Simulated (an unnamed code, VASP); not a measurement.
GaP in VASP and in the unnamed code

```
CELL_PARAMETERS angstrom
5.50507 0.00000 0.00000
0.00000 -5.50507 0.00000
0.00000 0.00000 -5.50507
ATOMIC_POSITIONS crystal
Ga 0.00000 0.00000 0.00000
Ga 0.50000 0.50000 0.00000
Ga 0.50000 0.00000 0.50000
Ga 0.00000 0.50000 0.50000
P 0.73427 0.73427 0.73427
P 0.25000 0.25000 0.75000
P 0.25000 0.75000 0.25000
P 0.75000 0.25000 0.25000
```

Alike in both runs: task single point; functional PBE; k mesh 6 × 6 × 6; occupations gaussian, width 0.05 eV; no spin polarisation.

|  | VASP | unnamed code |
| --- | --- | --- |
| version | VASP 6.6.1 | unnamed code |
| potentials or method | VASP PAW PBE potentials, release 64 (Ga_d, P) | scalar-relativistic, plane waves, PAW |
| plane-wave cutoff (eV) | 500 | 420 |
| valence electrons in the cell | 72 | 72 |

|  | VASP | unnamed code | unnamed code less VASP |
| --- | --- | --- | --- |
| gap on the k mesh at the Fermi level (eV) | 1.36 | 1.36 | +0.002 |
| least direct gap on the mesh (eV) | 1.45 | 1.45 | +0.002 |
| pressure (GPa) | 0.1 | 0.2 | +0.09 |
| traceless stress, the component that is largest in VASP (GPa) | 0.43 | 0.44 | +0.007 |
| rms of the force components (eV/Å) | 0.331 | 0.332 | +0.0014 |

Atom by atom the forces differ by 0.001 eV/Å (rms over components).

How long it took:

|  | VASP | unnamed code |
| --- | --- | --- |
| wall time | not given | 34 s |
| run on | 1 core | 1 thread |
| processor | AMD EPYC 9R45 (Zen 5) | Intel Xeon Platinum 8259CL (Skylake/Cascade Lake) |
| launch command | `mpirun -np 1 vasp_std > vasp.out` | `dft run input.yaml --threads 1 --pin off --max-ram 2560MiB --backend cpu --events-out ev --progress --plain --runs-dir out` |

Each run was timed once on a shared host, so it is rough. A run may also have computed things that aren't shown. The unnamed code was a development build.
